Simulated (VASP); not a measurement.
# GaAs in VASP: further runs

GaAs is run at these levels: r2SCAN; tasks: single point.

Program: VASP 6.6.1. These are calculated values, not measurements. Logs are shortened: lines on timing, memory, paths and dates and some standing lists are left out, and cuts for length are marked.

## 1. The cell of the first run

The typed cell holds 2 atoms: a = 4.015 Å, b = 4.015 Å, c = 4.008 Å, α = 120.07°, β = 59.93°, γ = 120.00°.

## 2. Single point, r2SCAN

Contents of POSCAR:

```
GaAs
1.0
    4.0148756331      0.0000000118      0.0004059569
   -2.0074378063      3.4769842972     -0.0004059569
    2.0077678024     -1.1591852812      3.2690454188
Ga As
1 1
Direct
    0.0001334367     -0.0001334367     -0.0003918435
    0.7498665633      0.2501334367      0.7503918435
```

Contents of INCAR.step1:

```
  PREC = Accurate
  ENCUT = 520
  ISMEAR = 0
  SIGMA = 0.02
  LREAL = False
  LASPH = True
  NELM = 100
  NBANDS = 16
  ISYM = 0
  GGA = PE
  ALGO = Normal
  EDIFF = 1E-4
  LWAVE = True
  LCHARG = False
```

Contents of INCAR.step2:

```
  PREC = Accurate
  ENCUT = 520
  EDIFF = 1E-6
  ISMEAR = 0
  SIGMA = 0.02
  LREAL = False
  LASPH = True
  NELM = 100
  ALGO = Normal
  ISIF = 2
  LWAVE = False
  LCHARG = False
  METAGGA = R2SCAN
  LMIXTAU = True
  NBANDS = 16
  ISYM = 0
  ISTART = 1
```

Contents of KPOINTS:

```
regular mesh
0
Gamma
  9 9 8
```

Potentials or basis: VASP PAW PBE potentials, release 64 (Ga_d, As).

Run with:

```console
> cat potpaw_PBE.64/Ga_d/POTCAR potpaw_PBE.64/As/POTCAR > POTCAR
> cp INCAR.step1 INCAR
> mpirun -np 1 vasp_std > vasp.out
> cp INCAR.step2 INCAR
> mpirun -np 1 vasp_std > vasp.out
```

OUTCAR:

```text
PREC = Accurate
   ENCUT = 520
   EDIFF = 1E-6
   ISMEAR = 0
   LREAL = False
   LASPH = True
   NELM = 100
   ISIF = 2
   METAGGA = R2SCAN
   ISYM = 0
   ISTART = 1

 ion  position               nearest neighbor table
   1  0.000  1.000  1.000-   2 2.45   2 2.46   2 2.46   2 2.46
   2  0.750  0.250  0.750-   1 2.45   1 2.46   1 2.46   1 2.46

IMPORTANT INFORMATION: All symmetrisations will be switched off!
NOSYMM: (Re-)initialisation of all symmetry stuff for point group C_1.

----------------------------------------------------------------------------------------

                                     Primitive cell

  volume of cell :      45.6310

  direct lattice vectors                    reciprocal lattice vectors
     4.014875633  0.000000012  0.000405957     0.249084030  0.143796823 -0.101991772
    -2.007437806  3.476984297 -0.000405957    -0.000010314  0.287611509  0.101991772
     2.007767802 -1.159185281  3.269045419    -0.000030933  0.000017859  0.305925027

  length of vectors
     4.014875654  4.014875654  4.007680129     0.305160125  0.305160125  0.305925029

  position of ions in fractional coordinates (direct lattice)
     0.000133437  0.999866563  0.999608157
     0.749866563  0.250133437  0.750391843

  ion indices of the primitive-cell ions
   primitive index   ion index
                 1           1
                 2           2

----------------------------------------------------------------------------------------

 KPOINTS: regular mesh

Automatic generation of k-mesh.
 Grid dimensions read from file:
 generate k-points for:    9    9    8

 Generating k-lattice:

  Cartesian coordinates                     Fractional coordinates (reciprocal lattice)
     0.027676003  0.015977425 -0.011332419     0.111111111  0.000000000  0.000000000
    -0.000001146  0.031956834  0.011332419    -0.000000000  0.111111111  0.000000000
    -0.000003867  0.000002232  0.038240628     0.000000000  0.000000000  0.125000000

  Length of vectors
     0.033906681  0.033906681  0.038240629

  Shift w.r.t. Gamma in fractional coordinates (k-lattice)
     0.000000000  0.000000000  0.000000000

 Subroutine IBZKPT returns following result:
 ===========================================

 Found    325 irreducible k-points:

 Following reciprocal coordinates:
            Coordinates               Weight
  0.000000  0.000000  0.000000      1.000000
  0.111111  0.000000 -0.000000      2.000000
  0.000000  0.111111  0.000000      2.000000
  0.222222  0.000000 -0.000000      2.000000
  0.000000  0.222222 -0.000000      2.000000
  0.333333  0.000000 -0.000000      2.000000
[... 16 lines left out ...]
 -0.111111  0.111111  0.000000      2.000000
  0.222222  0.222222 -0.000000      2.000000
 [... further k-points ...]
   k-points           NKPTS =    325   k-points in BZ     NKDIM =    325   number of bands    NBANDS=     16
   number of dos      NEDOS =    301   number of ions     NIONS =      2
   total plane-waves  NPLWV =  27000
   dimension x,y,z NGX =    30 NGY =   30 NGZ =   30
   dimension x,y,z NGXF=    60 NGYF=   60 NGZF=   60
   ions per type =               1   1
   NGX,Y,Z   is equivalent  to a cutoff of  12.42, 12.42, 12.44 a.u.
   NGXF,Y,Z  is equivalent  to a cutoff of  24.84, 24.84, 24.89 a.u.
 SYSTEM =  unknown system
   PREC   = accura    normal or accurate (medium, high low for compatibility)
   ISTART =      1    job   : 0-new  1-cont  2-samecut
   ICHARG =      0    charge: 1-file 2-atom 10-const
   ISPIN  =      1    spin polarized calculation?
   LNONCOLLINEAR =      F non collinear calculations
   LSORBIT =      F    spin-orbit coupling
   LASPH  =      T    aspherical Exc in radial PAW
   ENCUT  =  520.0 eV  38.22 Ry    6.18 a.u.   7.47  7.47  7.45*2*pi/ulx,y,z
   NELM   =    100;   NELMIN=  2; NELMDL=  0     # of ELM steps
   EDIFF  = 0.1E-05   stopping-criterion for ELM
   LREAL  =      F    real-space projection
   EDIFFG = 0.1E-04   stopping-criterion for IOM
   NSW    =      0    number of steps for IOM
   IBRION =     -1    ionic relax: 0-MD 1-quasi-New 2-CG
   NFREE  =      0    steps in history (QN), initial steepest desc. (CG)
   ISIF   =      2    stress and relaxation
   ISYM   =      0    0-nonsym 1-usesym 2-fastsym
   POTIM  = 0.5000    time-step for ionic-motion
   TEBEG  =    0.0;   TEEND  =   0.0 temperature during run
   PSTRESS=    0.0 pullay stress
   NELECT =      18.0000    total number of electrons
   NUPDOWN=      -1.0000    fix difference up-down
   EMIN   =  10.00;   EMAX   =-10.00  energy-range for DOS
   EFERMI =   0.00;   METHOD = LEGACY
   ISMEAR =     0;   SIGMA  =   0.02  broadening in eV -4-tet -1-fermi 0-gaus
   EFERMI_NEDOS =   21; number of points for ismear=-14 and -15
   IALGO  =     38    algorithm
   IMIX   =      4    mixing-type and parameters
     AMIX     =   0.40;   BMIX     =  1.00
     AMIX_MAG =   1.60;   BMIX_MAG =  1.00
  volume/ion in A,a.u.               =      22.82       153.97
  Fermi-wavevector in a.u.,A,eV,Ry     =   1.200639  2.268878 19.613256  1.441534
  Thomas-Fermi vector in A             =   2.336469
   LORBIT       =      0    0 simple, 1 ext, 2 COOP (PROOUT), +10 PAW based schemes
   METAGGA = R2SCAN    functional components
   LHFCALC =     F    Hartree Fock is set to
   AEXX    =    0.0000 exact exchange contribution
   IVDW    =     0    specifies the selected vdW correction
   LEPSILON=     F    determine dielectric tensor
   LRPA    =     F    only Hartree local field effects (RPA)
 non-spin polarized calculation
 Gauss-broadening in eV      SIGMA  =   0.02
  energy-cutoff  :      520.00
  volume of cell :       45.63
 maximum number of plane-waves:      1247
 NGX is ok and might be reduce to    30
   NGX = 15   NGY = 15   NGZ = 15

 number of electron      17.9999989 magnetization

 Free energy of the ion-electron system (eV)
  ---------------------------------------------------
  ext. energy  EPLUGINS =         0.00000000
  ---------------------------------------------------
  free energy    TOTEN  =       -27.05500748 eV

  energy without entropy =      -27.05500748  energy(sigma->0) =      -27.05500748

 E-fermi :   3.7567     XC(G=0): -10.2079

 val. band max:        3.5998233903   @ k =   0.0000   0.0000   0.0000
 cond. band min:       4.5014417991   @ k =   0.0000   0.0000   0.0000
 fundamental gap:      0.9016184088
 Fermi energy:         3.7566706504

 k-point     1 :       0.0000    0.0000    0.0000
  band No.  band energies     occupation
      1     -11.6326      2.00000
      2     -11.6326      2.00000
      3     -11.6324      2.00000
      4     -11.5457      2.00000
      5     -11.5456      2.00000
      6      -9.5520      2.00000
[... 8 lines left out ...]
     15      14.1912      0.00000
     16      14.1946      0.00000

 k-point     2 :       0.1111    0.0000   -0.0000
  band No.  band energies     occupation
      1     -11.6444      2.00000
      2     -11.6297      2.00000
      3     -11.6295      2.00000
      4     -11.5459      2.00000
      5     -11.5457      2.00000
      6      -9.4019      2.00000
[... 8 lines left out ...]
     15      13.4581      0.00000
     16      13.4688      0.00000

 k-point     3 :       0.0000    0.1111    0.0000
  band No.  band energies     occupation
      1     -11.6444      2.00000
      2     -11.6297      2.00000
      3     -11.6295      2.00000
      4     -11.5459      2.00000
      5     -11.5457      2.00000
      6      -9.4019      2.00000
[... 8 lines left out ...]
     15      13.4581      0.00000
     16      13.4688      0.00000

 k-point     4 :       0.2222    0.0000   -0.0000
  band No.  band energies     occupation
      1     -11.6714      2.00000
      2     -11.6228      2.00000
      3     -11.6226      2.00000
      4     -11.5457      2.00000
      5     -11.5454      2.00000
      6      -8.9765      2.00000
[... 8 lines left out ...]
     15      13.0707      0.00000
     16      13.2593      0.00000

 k-point     5 :       0.0000    0.2222   -0.0000
  band No.  band energies     occupation
      1     -11.6714      2.00000
      2     -11.6228      2.00000
      3     -11.6226      2.00000
      4     -11.5457      2.00000
      5     -11.5454      2.00000
      6      -8.9765      2.00000
[... 8 lines left out ...]
     15      13.0707      0.00000
     16      13.2593      0.00000

 k-point     6 :       0.3333    0.0000   -0.0000
  band No.  band energies     occupation
      1     -11.6987      2.00000
      2     -11.6160      2.00000
      3     -11.6159      2.00000
      4     -11.5442      2.00000
      5     -11.5439      2.00000
      6      -8.3669      2.00000
[... 8 lines left out ...]
     15      13.7679      0.00000
     16      13.8132      0.00000

 k-point     7 :       0.0000    0.3333    0.0000
  band No.  band energies     occupation
      1     -11.6987      2.00000
      2     -11.6160      2.00000
      3     -11.6159      2.00000
      4     -11.5442      2.00000
      5     -11.5439      2.00000
      6      -8.3669      2.00000
[... 8 lines left out ...]
     15      13.7679      0.00000
     16      13.8132      0.00000

 k-point     8 :       0.4444    0.0000   -0.0000
  band No.  band energies     occupation
      1     -11.7150      2.00000
      2     -11.6125      2.00000
      3     -11.6123      2.00000
      4     -11.5425      2.00000
      5     -11.5421      2.00000
      6      -7.8261      2.00000
[... 8 lines left out ...]
     15      15.4157      0.00000
     16      15.4733      0.00000

 k-point     9 :       0.0000    0.4444   -0.0000
  band No.  band energies     occupation
      1     -11.7150      2.00000
      2     -11.6125      2.00000
      3     -11.6123      2.00000
      4     -11.5425      2.00000
      5     -11.5421      2.00000
      6      -7.8261      2.00000
[... 8 lines left out ...]
     15      15.4157      0.00000
     16      15.4733      0.00000
[... 172 lines left out ...]
 k-point    19 :      -0.3333    0.1111    0.0000
  band No.  band energies     occupation
      1     -11.6973      2.00000
      2     -11.6152      2.00000
      3     -11.6126      2.00000
      4     -11.5500      2.00000
      5     -11.5412      2.00000
      6      -8.4609      2.00000
[... 8 lines left out ...]
     15      14.1137      0.00000
     16      14.6209      0.00000

 k-point    20 :       0.1111   -0.3333    0.0000
  band No.  band energies     occupation
      1     -11.6973      2.00000
      2     -11.6152      2.00000
      3     -11.6126      2.00000
      4     -11.5500      2.00000
      5     -11.5412      2.00000
      6      -8.4609      2.00000
[... 8 lines left out ...]
     15      14.1137      0.00000
     16      14.6209      0.00000

 k-point    21 :      -0.2222    0.1111    0.0000
  band No.  band energies     occupation
      1     -11.6726      2.00000
      2     -11.6211      2.00000
      3     -11.6198      2.00000
      4     -11.5501      2.00000
      5     -11.5426      2.00000
      6      -9.0169      2.00000
[... 8 lines left out ...]
     15      14.0064      0.00000
     16      14.1753      0.00000

 k-point    22 :       0.1111   -0.2222   -0.0000
  band No.  band energies     occupation
      1     -11.6726      2.00000
      2     -11.6211      2.00000
      3     -11.6198      2.00000
      4     -11.5501      2.00000
      5     -11.5426      2.00000
      6      -9.0169      2.00000
[... 8 lines left out ...]
     15      14.0064      0.00000
     16      14.1753      0.00000

 k-point    23 :      -0.1111    0.1111    0.0000
  band No.  band energies     occupation
      1     -11.6509      2.00000
      2     -11.6269      2.00000
      3     -11.6268      2.00000
      4     -11.5480      2.00000
      5     -11.5440      2.00000
      6      -9.3516      2.00000
[... 8 lines left out ...]
     15      12.8762      0.00000
     16      14.3994      0.00000

 k-point    24 :       0.2222    0.2222   -0.0000
  band No.  band energies     occupation
      1     -11.7064      2.00000
      2     -11.6109      2.00000
      3     -11.6097      2.00000
      4     -11.5481      2.00000
      5     -11.5443      2.00000
      6      -8.1497      2.00000
[... 8 lines left out ...]
     15      15.0287      0.00000
     16      16.1537      0.00000

 [... further k-points ...]
[... 5 lines left out ...]
  --------------------------------------------------------------------------------------
  -------------------------------------------------------------------------------------
  Total       -0.0648779     -0.0626695      0.0371826      0.0019113      0.0000812     -0.0001406
  in kB       -2.2779683     -2.2004264      1.3055424      0.0671082      0.0028528     -0.0049373
  external PRESSURE =      -1.0576174 kB  Pullay stress =       0.0000000 kB

 VOLUME and BASIS-vectors are now :
 -----------------------------------------------------------------------------
  energy-cutoff  :      520.00
  volume of cell :       45.63
      direct lattice vectors                 reciprocal lattice vectors
     4.014875633  0.000000012  0.000405957     0.249084030  0.143796823 -0.101991772
    -2.007437806  3.476984297 -0.000405957    -0.000010314  0.287611509  0.101991772
     2.007767802 -1.159185281  3.269045419    -0.000030933  0.000017859  0.305925027

 POSITION                                       TOTAL-FORCE (eV/Angst)
 -----------------------------------------------------------------------------------
      0.00035      2.31779      3.26736        -0.000277      0.000160      0.001349
      4.01511     -0.00013      2.45327         0.000277     -0.000160     -0.001349
 -----------------------------------------------------------------------------------
    total drift:                                0.000051     -0.000030      0.001254

  FREE ENERGIE OF THE ION-ELECTRON SYSTEM (eV)
  ---------------------------------------------------
  free  energy   TOTEN  =       -27.0550074822 eV

  energy  without entropy=      -27.0550074822  energy(sigma->0) =      -27.05500748
```

It took 7.7 min on 1 thread of AMD EPYC 9R45 (Zen 5), shared host; peak memory 0.34 GiB.

What came out:

```yaml
Free_energy: -27.0550 eV
Pressure: -0.1 GPa
Band_gap_on_the_k_mesh: 0.90 eV, direct
```

Caveat: the PAW data sets were made with another functional, which shifts forces and pressure a little. r2SCAN opens gaps a little over a GGA but as a rule still falls short of measured ones.

## 3. Single point, r2SCAN

Contents of POSCAR:

```
GaAs
1.0
    4.0148756536      0.0000000000      0.0000000000
   -2.0074378268      3.4769843091      0.0000000000
    2.0074378268     -1.1589947697      3.2635629324
Ga As
1 1
Direct
    0.0000000000      0.0000000000      0.0000000000
    0.7500000000      0.2500000000      0.7500000000
```

Contents of INCAR.step1:

```
SYSTEM = GaAs
ALGO = Normal
EDIFF = 1E-4
ENCUT = 520
GGA = PE
ISMEAR = 0
ISYM = 0
LASPH = .True.
LCHARG = .False.
LREAL = .False.
LWAVE = .True.
NBANDS = 16
NELM = 100
PREC = Accurate
SIGMA = 0.02
```

Contents of INCAR.step2:

```
SYSTEM = GaAs
ALGO = Normal
EDIFF = 1E-6
ENCUT = 520
ISIF = 2
ISMEAR = 0
ISTART = 1
ISYM = 0
LASPH = .True.
LCHARG = .True.
LELF = .True.
LMIXTAU = .True.
LREAL = .False.
LVHAR = .True.
LWAVE = .False.
METAGGA = R2SCAN
NBANDS = 16
NELM = 100
PREC = Accurate
SIGMA = 0.02
```

Contents of KPOINTS:

```
k-points
0
Gamma
  9 9 8
  0 0 0
```

Potentials or basis: VASP PAW PBE potentials, release 64 (Ga_d, As).

Run with:

```console
> cat potpaw_PBE.64/Ga_d/POTCAR potpaw_PBE.64/As/POTCAR > POTCAR
> cp INCAR.step1 INCAR
> mpirun -np 1 vasp_std > vasp.out
> cp INCAR.step2 INCAR
> mpirun -np 1 vasp_std > vasp.out
```

Wall time 8 min (1 thread of AMD EPYC 9R45 (Zen 5), shared host); peak memory 0.34 GiB.

The run converged. Its results:

- Free energy: -27.0548 eV
- Pressure: 0.0 GPa
- Largest force: 0.036 eV/Å
- Band gap on the k mesh: 0.92 eV, direct

Forces on the atoms (eV/Å):
```
Ga   0.001  0.000 -0.036
As  -0.001  0.000  0.036
```

Stress tensor (GPa, compression positive):
```
-0.23  0.00  0.01
 0.00 -0.23 -0.01
 0.01 -0.01  0.49
```

Levels at points of the mesh, in eV from the valence-band top:
```tsv
k point	band 7	band 8	band 9	band 10	band 11	band 12
(0.00, 0.00, 0.00)	-0.01	-0.01	0.00	0.92	4.01	4.01
(0.00, 0.00, 0.50)	-6.78	-1.20	-1.20	1.29	4.96	4.96
```

Caveat: the PAW data sets were made with another functional, which shifts forces and pressure a little. A k mesh can miss the band edges.
